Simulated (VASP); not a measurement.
A run of VASP 6.6.1 is set up as follows.

The input INCAR:

```
PREC     = Accurate       # precision mode
ENCUT    = 520            # plane-wave cutoff, eV
EDIFF    = 1E-7           # SCF threshold, eV
ISMEAR   = 0              # smearing method
SIGMA    = 0.1            # smearing width, eV
LREAL    = False          # projectors in reciprocal space
LASPH    = True           # aspherical terms in the spheres
NELM     = 80             # most SCF steps
ALGO     = Normal         # electronic algorithm
ISIF     = 2              # what is computed and relaxed
LWAVE    = False          # write WAVECAR
LCHARG   = False          # write CHGCAR
LDIPOL   = True         
IDIPOL   = 3            
DIPOL    = 0.5 0.5 0.500
GGA      = PE             # functional
IVDW     = 12             # dispersion correction
NBANDS   = 21             # bands
```

File KPOINTS:

```
Automatic mesh
0
Gamma
  12 12 1
```

POSCAR

```
Ge
1.0
    4.1590000000      0.0000000000      0.0000000000
   -2.0795000000      3.6017996543      0.0000000000
    0.0000000000      0.0000000000     28.0000000000
Ge
2
Direct
    0.3333333333      0.6666666667      0.5078571429
    0.6666666667      0.3333333333      0.4921428571
```

Potentials or basis: VASP PAW PBE potentials, release 64 (Ge_d).

Command:

```console
$ cat potpaw_PBE.64/Ge_d/POTCAR > POTCAR
$ mpirun -np 1 vasp_std > vasp.out
```

Question: Estimate the largest force.

Answer: 0.494 eV/Å.

Question: What does it give for the dispersion energy per atom?

Answer: -0.144 eV.

Forces in eV/Å, atoms in the order of the input:
```
Ge   0.000  0.000  0.494
Ge   0.000  0.000 -0.494
```

Cost: the PBE+D3(BJ) single point behind this (2 atoms in its input) took 8 min (wall time) on one MPI rank of Intel Xeon 8259CL. The host was shared with other jobs.
